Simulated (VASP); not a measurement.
# B15As16H (a cell with a defect) in VASP: a series of runs, part 2 of 2

VASP 6.6.1. Earlier steps stand in the parts before.

## (4) Single point, PBE

File INCAR:

```
SYSTEM = B15As16H
ALGO     = Normal         ! electronic algorithm
EDIFF    = 1E-6           ! SCF threshold, eV
ENCUT    = 420            ! plane-wave cutoff, eV
GGA      = PE             ! functional
GGA_COMPAT= .False.      
ISIF     = 2              ! what is computed and relaxed
ISMEAR   = 0              ! smearing method
LASPH    = .True.         ! aspherical terms in the spheres
LCHARG   = .True.         ! write CHGCAR
LELF     = .True.         ! ELF
LREAL    = Auto         
LVHAR    = .True.       
LWAVE    = .False.        ! write WAVECAR
NBANDS   = 85             ! bands
NELECT   = 128.0        
NELM     = 120            ! most SCF steps
PREC     = Accurate       ! precision mode
SIGMA    = 0.01           ! smearing width, eV
```

File KPOINTS:

```
Automatic mesh
0
Gamma
  1 1 1
  0.25 0.25 0.25
```

File POSCAR:

```
B15As16H
1.0
   -4.8093418000      4.8093418000     -4.8093418000
    4.8093418000      4.8093418000      4.8093418000
    4.8093418000     -4.8093418000     -4.8093418000
B As H
15 16 1
Direct
    0.0020013947     -0.0000638871      0.7510161587
   -0.0040069772      0.2470842067      0.4983448298
    0.0021539371      0.4997255301      0.2513980660
    0.0028031225      0.7462651101     -0.0023729451
    0.2493766855     -0.0056729881      0.4985852704
    0.2487645516      0.2468054315      0.2452323040
    0.2549692262      0.5002764110      0.0054714212
    0.2553728330      0.7544970496      0.7518717933
    0.5018602631      0.0002699085      0.2515008137
    0.5024399427      0.2531494591      0.0056269567
    0.5023333537      0.7543516128      0.5044865016
    0.7482551017      0.0008195630     -0.0022433357
    0.7564255480      0.2531724947      0.7517160590
    0.7563963780      0.5004102754      0.5044438001
    0.7482850966      0.7461097298      0.2520338107
   -0.0010695922     -0.0030514937     -0.0027578828
    0.0034170351      0.2498481442      0.7531554122
    0.0036421297      0.5020701026      0.5014055970
   -0.0007606542      0.7461966326      0.2485267979
    0.2520422425      0.0015506583      0.7533160197
    0.2315799912      0.2296706622      0.4809313872
    0.2520593066      0.5018472449      0.2527806844
    0.2536208043      0.7503192566      0.0016827063
    0.5040712322      0.0014908794      0.5013352712
    0.5038492441      0.2501078062      0.2528588782
    0.5012093153      0.4992141519     -0.0033650062
    0.5013519016      0.7453832385      0.7506509509
    0.7480332980     -0.0030761387      0.2484524144
    0.7523284319      0.2515086060      0.0015934593
    0.7474490949      0.4992900876      0.7506502051
    0.7521769480      0.7502134987      0.5027786723
    0.4130136688      0.4118551036      0.6614966005
```

Potentials or basis: VASP PAW PBE potentials, release 64 (B, As, H).

On the command line:

```console
> cat potpaw_PBE.64/B/POTCAR potpaw_PBE.64/As/POTCAR potpaw_PBE.64/H/POTCAR > POTCAR
> mpirun -np 1 vasp_std > vasp.out
```

OUTCAR:

```text
SYSTEM = B15As16H
   EDIFF = 1E-6
   ENCUT = 420
   GGA = PE
   ISIF = 2
   ISMEAR = 0
   LASPH = .True.
   LREAL = Auto
   NELECT = 128.0
   NELM = 120
   PREC = Accurate

 ion  position               nearest neighbor table
   1  0.002  1.000  0.751-  16 2.07  17 2.07  20 2.07  31 2.08
   2  0.996  0.247  0.498-  21 2.06  28 2.08  17 2.09  18 2.09
   3  0.002  0.500  0.251-  19 2.07  18 2.07  22 2.07  29 2.08
   4  0.003  0.746  0.998-  23 2.07  30 2.08  16 2.10  19 2.10
   5  0.249  0.994  0.499-  21 2.06  19 2.08  24 2.09  20 2.10
   6  0.249  0.247  0.245-  21 2.06  16 2.08  22 2.10  25 2.10
[... 17 lines left out ...]
  24  0.504  0.001  0.501-  11 2.06   9 2.07   5 2.09  13 2.09
  25  0.504  0.250  0.253-  10 2.06   9 2.07  14 2.09   6 2.10
  26  0.501  0.499  0.997-  10 2.08   7 2.08  15 2.08
  27  0.501  0.745  0.751-   8 2.08  11 2.08  12 2.08
  28  0.748  0.997  0.248-   9 2.07   2 2.08  12 2.10  15 2.10
  29  0.752  0.252  0.002-  12 2.07   3 2.08  10 2.10  13 2.10
  30  0.747  0.499  0.751-  13 2.08  14 2.08   4 2.08
  31  0.752  0.750  0.503-  15 2.07   1 2.08  14 2.10  11 2.10
  32  0.413  0.412  0.661-  21 1.51

  LATTYP: Found a body centered cubic cell.
 ALAT       =     9.6186836000
[... 226 lines left out ...]
  band No.  band energies     occupation
      1      -8.7028      2.00000
      2      -8.5360      2.00000
      3      -8.5340      2.00000
      4      -8.1639      2.00000
      5      -6.5728      2.00000
      6      -6.4275      2.00000
[... 68 lines left out ...]
     75       8.3275      0.00000
     76       8.4039      0.00000
 [bands above 76 left out]

------------------------ aborting loop because EDIFF is reached ----------------------------------------

  FORCE on cell =-STRESS in cart. coord.  units (eV):
  Direction    XX          YY          ZZ          XY          YZ          ZX
  --------------------------------------------------------------------------------------
  -------------------------------------------------------------------------------------
  Total       25.9455705     25.9372441     25.9799705     -0.8453445      0.8131675      0.8110942
  in kB       93.4236618     93.3936803     93.5475276     -3.0438789      2.9280175      2.9205520
  external PRESSURE =      93.4549566 kB  Pullay stress =       0.0000000 kB

 VOLUME and BASIS-vectors are now :
 -----------------------------------------------------------------------------
  energy-cutoff  :      420.00
  volume of cell :      444.96
      direct lattice vectors                 reciprocal lattice vectors
    -4.809341800  4.809341800 -4.809341800     0.000000000  0.103964330 -0.103964330
     4.809341800  4.809341800  4.809341800     0.103964330  0.103964330  0.000000000
     4.809341800 -4.809341800 -4.809341800     0.103964330  0.000000000 -0.103964330

 POSITION                                       TOTAL-FORCE (eV/Angst)
 -----------------------------------------------------------------------------------
      8.41130      1.20677      1.18752        -0.005926      0.006347      0.010934
     -1.20505      3.58167     -5.99847        -0.012914     -0.003690     -0.007442
      3.60205      1.20465      1.18393         0.001079     -0.000319     -0.001045
      8.37349     -1.19540     -1.22237         0.022100      0.002358     -0.000907
      5.98059      3.58353      1.18485        -0.003436     -0.015396      0.014250
      1.16998      1.20396     -1.18883        -0.001020      0.007845     -0.001743
[... 24 lines left out ...]
      2.40859      4.80747     -2.42748        -0.005731     -0.004960     -0.009114
      3.17579      0.78571     -3.18694         0.054247      0.053870     -0.053765
 -----------------------------------------------------------------------------------
    total drift:                               -0.003449      0.001657      0.011944

  FREE ENERGIE OF THE ION-ELECTRON SYSTEM (eV)
  ---------------------------------------------------
  free  energy   TOTEN  =      -162.5855649719 eV

  energy  without entropy=     -162.5855649719  energy(sigma->0) =     -162.58556497
```

stdout:

```text
POSCAR found type information on POSCAR B AsH
 POSCAR found :  3 types and      32 ions
 scaLAPACK will be used
 LDA part: xc-table for (Slater+PW92), standard interpolation
 POSCAR, INCAR and KPOINTS ok, starting setup
 FFT: planning ... GRIDC
 FFT: planning ... GRID_SOFT
 FFT: planning ... GRID
 WAVECAR not read
 entering main loop
 the old and the new charge density differ
 old charge density:   126.00000 new  128.00000
    0.197E+01
```

Wall time 97 s (1 thread of Intel Xeon 8259CL, shared host); peak memory 0.4 GiB.

What came out:

```yaml
Free_energy: -162.5856 eV
Largest_force: 0.093 eV/Å
```

Forces in eV/Å, atoms in the order of the input:
```
B   -0.006  0.006  0.011
B   -0.013 -0.004 -0.007
B    0.001  0.000 -0.001
B    0.022  0.002 -0.001
B   -0.003 -0.015  0.014
B   -0.001  0.008 -0.002
B    0.009 -0.005 -0.010
B    0.002 -0.020  0.015
B   -0.009 -0.018  0.004
B    0.001 -0.014 -0.007
B   -0.020  0.006  0.001
B   -0.015  0.003 -0.023
B   -0.009 -0.017 -0.007
B    0.001  0.000  0.008
B    0.009  0.020  0.003
As  -0.002  0.006  0.002
As   0.011  0.019  0.001
As   0.002 -0.011 -0.001
As  -0.015 -0.006 -0.009
As  -0.008  0.014 -0.006
As  -0.026 -0.021  0.021
As   0.005  0.001  0.002
As  -0.002 -0.004  0.006
As   0.022 -0.001  0.004
As  -0.003  0.005 -0.007
As  -0.031  0.030  0.026
As  -0.017 -0.020 -0.026
As   0.018  0.007  0.019
As   0.008  0.002  0.005
As   0.021 -0.024  0.030
As  -0.006 -0.005 -0.009
H    0.054  0.054 -0.054
```

Caveat: the k points lie up to 0.92 Å⁻¹ apart, too coarse for converged energies, forces and pressures; the cell carries a net charge on a neutralising background, which shifts energy and pressure; the cell is charged against a uniform background, so pressure and absolute levels hang on convention.
